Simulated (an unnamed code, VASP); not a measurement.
# MgSnO4: VASP beside the unnamed code

```
Mg Sn O
1.0
     3.98516    0.00000    0.00000
     0.00000    3.98516    0.00000
     0.00000    0.00000    4.29587
Mg Sn O
1 1 4
Direct
  0.50000 0.50000 0.50000
  0.00000 0.00000 0.50000
  0.00000 0.50000 0.25070
  0.50000 0.00000 0.74930
  0.00000 0.50000 0.74930
  0.50000 0.00000 0.25070
```

Alike in both runs: functional PBE; k mesh 4 × 4 × 4; occupations gaussian, width 0.1 eV; no spin polarisation.

The unnamed code relaxed the structure, and its values are those at the end. VASP's run is a single point on that final structure, the one shown.

```csv
,VASP,unnamed code
version,VASP 6.6.1,unnamed code
potentials or method,"VASP PAW PBE potentials, release 64 (Mg, Sn_d, O)","scalar-relativistic, plane waves, PAW"
plane-wave cutoff (eV),520,420
valence electrons in the cell,40,48
```

```csv
,VASP,unnamed code,unnamed code less VASP
gap on the k mesh at the Fermi level (eV),none,none,-
pressure (GPa),-0.1,0.0,+0.06
rms of the force components (eV/Å),0.020,0.009,-0.0110
```

A gap of «none» marks a metal or a gap that the smearing closes. With one functional, cell and mesh, what is left measures potentials, basis and numerics. VASP's potentials hold 40 valence electrons a cell and the unnamed code's 48, so a difference there can come from the potentials and not from the codes.

The k mesh is coarse, so the values compare programs but aren't converged.

Run times:

- unnamed code: 209 s of wall time on 1 thread of an Intel Xeon at 2.5 GHz (Skylake/Cascade Lake), started by `dft run input.yaml --threads 1 --pin off --max-ram 2560MiB --backend cpu --events-out ev --progress --plain --runs-dir out`.

Each time is that of a single run on a shared host, so it is rough. The unnamed code's time covers its whole relaxation, of 17 steps. The unnamed code was a development build.
